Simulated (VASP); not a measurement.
Wanted: the native input for a VASP 6.6.1 run.

```
Task                   : single point
Functional             : LDA
Potentials or basis    : VASP PAW LDA potentials, release 64 (K_sv, Pt)
Cutoff                 : 500 eV
k mesh                 : 11 × 11 × 6
Occupations            : methfessel-paxton, width 0.05 eV
Spin                   : no spin polarisation
Dipole correction      : no
Further INCAR settings : ALGO = Normal; EDIFF = 1e-06; NBANDS = 16
```

The structure of KPt lies in POSCAR:

```
KPt
1.0
    2.9238680130      0.0000000000      0.0000000000
   -1.4619344937      2.5321442349      0.0000000000
    0.0000000000      0.0000000000      5.2084509890
K Pt
1 1
Direct
    0.3333333333      0.6666666667      0.5000000000
    0.0000000000      0.0000000000      0.0000000000
```

The input as run:

INCAR

```
PREC = Accurate
ENCUT = 500
EDIFF = 1E-6
ISMEAR = 1
SIGMA = 0.05
LREAL = F
LASPH = T
NELM = 120
ALGO = Normal
ISIF = 2
LWAVE = F
LCHARG = F
NBANDS = 16
GGA_COMPAT = F
```

KPOINTS

```
regular mesh
0
Gamma
  11 11 6
```

Potentials or basis: VASP PAW LDA potentials, release 64 (K_sv, Pt).

Run with:

```console
$ cat potpaw_LDA.64/K_sv/POTCAR potpaw_LDA.64/Pt/POTCAR > POTCAR
$ mpirun -np 1 vasp_std > vasp.out
```

Results of the run:

```yaml
Pressure: -2.1 GPa
Band_gap_on_the_k_mesh: zero (an odd number of electrons rules out a gap without spin polarisation)
```

Caveat: spin-orbit coupling is left out, which moves the levels of the heavy elements.

Wall time 22 s on 1 thread of Intel Xeon 8481C (shared host), peak memory 0.17 GiB.
